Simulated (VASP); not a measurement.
Crystal: Cd4O3.

```
Cd O
1.0
     4.53087    0.00000    0.00000
    -2.26544    3.92385    0.00000
     0.00000    0.00000    6.83131
Cd O
4 3
Direct
  0.33333 0.66667 0.21164
  0.33333 0.66667 0.78836
  0.66667 0.33333 0.78836
  0.66667 0.33333 0.21164
  0.41145 0.00000 0.00000
  0.00000 0.41145 0.00000
  0.58855 0.58855 0.00000
```

The cell was generated, and may not be a known phase.

| Property | Result |
| --- | --- |
| Program | VASP 6.6.1 |
| Task | relaxation of cell and atoms |
| Functional | PBE |
| Potentials or basis | VASP PAW PBE potentials, release 64 (Cd_sv_GW, O) |
| Cutoff | 700 eV |
| k mesh | 4 × 4 × 3 |
| Occupations | gaussian, width 0.2 eV |
| Spin | no spin polarisation |

At the start: pressure 47.6 GPa; volume 17.35 Å³/atom.

**Question.** Where does the relaxation end?

**Answer.** Over 22 steps the energy falls by 1217.0 meV/atom and the volume is 21.48 Å³/atom (+23.8 %); space group P-62m (No. 189, to 0.1 Å) before and after.

The path:
```csv
step,energy change (eV),largest force (eV/Å),pressure (GPa),volume (Å³)
1,0.0000,6.3687,47.63,121.45
2,-0.2882,1.9421,-9.35,236.48
3,-5.3824,1.2420,-2.11,161.63
4,-5.4387,1.0641,-0.82,158.63
5,-5.4615,0.8403,0.81,155.33
6,-6.8328,0.5421,-0.71,161.46
7,-7.8782,1.6480,0.57,170.35
8,-7.9735,0.8867,-0.33,168.83
9,-7.9753,0.9497,-0.26,169.00
10,-8.1444,0.4997,-2.25,169.14
11,-8.2236,0.4695,-4.60,169.14
12,-8.2294,0.3871,-4.05,169.17
13,-8.3163,0.3627,-3.57,165.81
14,-8.4021,0.3115,-2.31,159.62
15,-8.4029,0.3040,-2.09,158.78
16,-8.4455,0.2127,-1.36,156.91
17,-8.4810,0.4320,0.47,152.88
18,-8.5026,0.3147,0.18,152.38
19,-8.5133,0.1430,-0.21,151.66
20,-8.5134,0.1563,-0.19,151.71
21,-8.5167,0.1036,-0.18,151.37
22,-8.5189,0.0733,-0.10,150.35
```

Final structure:
```cif
data_structure
_symmetry_space_group_name_H-M 'P 1'
_symmetry_Int_Tables_number 1
_cell_length_a 5.5312
_cell_length_b 5.5312
_cell_length_c 5.6746
_cell_angle_alpha 90.000
_cell_angle_beta 90.000
_cell_angle_gamma 120.000
_cell_volume 150.35
loop_
_atom_site_label
_atom_site_type_symbol
_atom_site_fract_x
_atom_site_fract_y
_atom_site_fract_z
_atom_site_occupancy
Cd1 Cd 0.33333 0.66667 0.25461 1
Cd2 Cd 0.33333 0.66667 0.74539 1
Cd3 Cd 0.66667 0.33333 0.74539 1
Cd4 Cd 0.66667 0.33333 0.25461 1
O1 O 0.38644 0.00000 0.00000 1
O2 O 0.00000 0.38645 0.00000 1
O3 O 0.61355 0.61355 0.00000 1
```

Caveat: the k points lie up to 0.37 Å⁻¹ apart in the final cell; the volume moved by over 15 % at a fixed basis, so the end points are rough; the relaxation stopped at a loose force limit of 0.08 eV/Å, so its end isn't a converged minimum.

Run time: the PBE cell relaxation behind this (7 atoms in its input) needed 45 min of wall time on one MPI rank of Intel Xeon Platinum 8488C (Sapphire Rapids). The command was `mpirun -np 1 vasp_std > vasp.out`. The host was shared with other jobs.
